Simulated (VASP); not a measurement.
Crystal: SiNi3.

```xyz
4
Lattice="3.5420 0.0000 0.0000 0.0000 3.5420 0.0000 0.0000 0.0000 3.5420" Properties=species:S:1:pos:R:3 pbc="T T T"
Ni    1.7710    1.7710    0.0000
Ni    1.7710    0.0000    1.7710
Ni    0.0000    1.7710    1.7710
Si    0.0000    0.0000    0.0000
```

Base run:

```yaml
Program: VASP 6.6.1
Functional: PBE
Potentials_or_basis: VASP PAW PBE potentials, release 64 (Ni_sv_GW, Si)
Cutoff: 690 eV
k_mesh: 8 × 8 × 8
Occupations: fermi-dirac, width 0.05 eV
Spin: collinear spin, ferromagnetic start
Starting_moments: "[1.0, 1.0, 1.0, 0.0] μB"
```

Its results: band gap on the k mesh zero (filled and empty bands overlap); pressure -6.7 GPa; net moment 0.00 μB per cell.

The run is repeated on the same cell with these changes: functional from PBE to r2SCAN; cutoff from 690 eV to 760 eV. What comes out?

Band gap on the k mesh zero (filled and empty bands overlap); pressure -14.2 GPa; net moment 0.00 μB per cell.

Caveats: the cell stands under tension; the moments typed at the start vanished in this run; the PAW data sets were made with another functional, which shifts forces and pressure a little (at least some runs).

Wall-clock times with 4 atoms in the input: r2SCAN single point, 4.9 min on one MPI rank of Intel Xeon 6975P-C (Granite Rapids); PBE single point, 6.4 min on one MPI rank of Intel Xeon Platinum 8259CL (Skylake/Cascade Lake). Launch command: `mpirun -np 1 vasp_std > vasp.out`. Each time covers all that its run computed. The hosts were shared, so the times are rough.
